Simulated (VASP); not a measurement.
Write the native input for VASP 6.6.1 that does the following.

```yaml
Task: single point
Functional: LDA
Potentials_or_basis: VASP PAW LDA potentials, release 64 (C)
Cutoff: 600 eV
k_mesh: 10 × 10 × 10
Occupations: gaussian, width 0.1 eV
Spin: no spin polarisation
Dipole_correction: no
Further_INCAR_settings: ALGO = Normal; EDIFF = 1e-06; NBANDS = 11
```

The structure of C lies in POSCAR:

```
C
1.0
    0.0000000000      1.7657489861      1.7657489861
    1.7657489861      0.0000000000      1.7657489861
    1.7657489861      1.7657489861      0.0000000000
C
2
Direct
    0.5000000000      0.5000000000      0.5000000000
    0.7500000000      0.7500000000      0.7500000000
```

One way to write it, as run:

INCAR

```
ALGO = Normal
EDIFF = 1E-6
ENCUT = 600
GGA_COMPAT = False
ISIF = 2
ISMEAR = 0
LASPH = True
LCHARG = False
LREAL = False
LWAVE = False
NBANDS = 11
NELM = 120
PREC = Accurate
SIGMA = 0.1
```

KPOINTS

```
k-points
0
Gamma
  10 10 10
```

Potentials or basis: VASP PAW LDA potentials, release 64 (C).

Launch:

```sh
$ cat potpaw_LDA.64/C/POTCAR > POTCAR
$ mpirun -np 1 vasp_std > vasp.out
```

It gave:

```json
{"Pressure": "0.9 GPa", "Band gap on the k mesh": "4.20 eV (least direct gap 5.63 eV)"}
```

Run time: 5.7 s on 1 thread of Intel Xeon 8481C (shared host), peak memory 0.11 GiB.
